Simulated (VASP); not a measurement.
TiS2 (g.b), 3 atoms in the cell. The cell holds a slab with vacuum, 3 atoms: a = 3.280 Å, b = 3.280 Å, c = 24.420 Å, α = 90.00°, β = 90.00°, γ = 120.00°. 

| Property | Result |
| --- | --- |
| Program | VASP 6.6.1 |
| Task | single point |
| Functional | PBEsol |
| Dispersion | D3(BJ) |
| Potentials or basis | VASP PAW PBE potentials, release 64 (S, Ti_sv) |
| Cutoff | 400 eV |
| k mesh | 12 × 12 × 1 |
| Occupations | gaussian, width 0.04 eV |
| Spin | no spin polarisation |
| Dipole correction | yes |
| Further INCAR settings | ALGO = Normal; EDIFF = 1e-06; NBANDS = 19; NELMDL = -8 |

Potentials or basis: VASP PAW PBE potentials, release 64 (S, Ti_sv).

Run with:

```console
$ cat potpaw_PBE.64/S/POTCAR potpaw_PBE.64/Ti_sv/POTCAR > POTCAR
$ mpirun -np 1 vasp_std > vasp.out
```

Hardware: 1 thread of Intel(R) Xeon(R) Platinum 8375C CPU @ 2.90GHz (Ice Lake), on a shared host.

Problem. Estimate the wall time of this run.

Solution. Run time: 90 s on 1 thread of Intel(R) Xeon(R) Platinum 8375C CPU @ 2.90GHz (Ice Lake) (shared host), peak memory 0.3 GiB. Counts: scf iterations 27, k points 19.
